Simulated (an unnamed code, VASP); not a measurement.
**InSe: VASP beside the unnamed code**

Contents of INCAR:

```
SYSTEM = InSe
  PREC = Accurate
  ENCUT = 600
  EDIFF = 1E-6
  ISMEAR = 0
  SIGMA = 0.01
  LREAL = .FALSE.
  LASPH = .TRUE.
  NELM = 60
  ALGO = Normal
  ISIF = 3
  LWAVE = .FALSE.
  LCHARG = .FALSE.
  IBRION = 2
  NSW = 80
  EDIFFG = -0.05
```

The input KPOINTS:

```
regular mesh
0
G
  6 6 6
  0 0 0
```

Contents of POSCAR:

```
InSe
1.0
    8.7502530000      0.0000000000      0.0000000000
    7.8359939123      3.8941144014      0.0000000000
    7.8359939123      1.8397324545      3.4321292905
In Se
2 2
Direct
    0.0000000000      0.0000000000      0.0000000000
    0.1114000000      0.1114000000      0.1114000000
    0.6165000000      0.6165000000      0.6165000000
    0.8281000000      0.8281000000      0.8281000000
```

Input for the unnamed code:

```yaml
crystal:
  lattice:
    - [8.750253, 0.0, 0.0]
    - [7.835993912271666, 3.8941144013562825, 0.0]
    - [7.835993912271666, 1.839732454491599, 3.4321292905047605]
  atoms:
    - { symbol: In, position: [0.0, 0.0, 0.0] }
    - { symbol: In, position: [0.1114, 0.11140000000000001, 0.11139999999999999] }
    - { symbol: Se, position: [0.6164999999999999, 0.6165, 0.6165000000000002] }
    - { symbol: Se, position: [0.8280999999999995, 0.8281000000000001, 0.8281000000000001] }
basis:
  ecutwfc: 510.0
kpoints:
  mp_grid:
    grid: [6, 6, 6]
hamiltonian:
  xc: lda
  dispersion: none
scf:
  occupations:
    method: fixed
relax:
  f_tol: 0.05
  cell: {}
```

Alike in both runs: task relaxation of cell and atoms; functional LDA; k mesh 6 × 6 × 6; no spin polarisation.

```csv
,VASP,unnamed code
version,VASP 6.6.1,unnamed code
potentials or method,"VASP PAW LDA potentials, release 64 (In_d, Se), cutoff 600 eV","plane waves, PAW"
occupations,"gaussian, width 0.01 eV",fixed
valence electrons in the cell,38,58
```

VASP gave:

```
relaxed volume (Å³/atom)                                                      : 27.86
relaxed length of the cell vector where the two differ most in proportion (Å) : 8.499
```

Problem. What did the unnamed code give for the same quantities?

Solution. Relaxed volume (Å³/atom): 27.80; relaxed length of the cell vector where the two differ most in proportion (Å): 8.443.

LDA's correlation is that of Perdew and Zunger in VASP and of Perdew and Wang (1992) in the unnamed code. VASP's potentials hold 38 valence electrons a cell and the unnamed code's 58, so a difference there can come from the potentials and not from the codes.
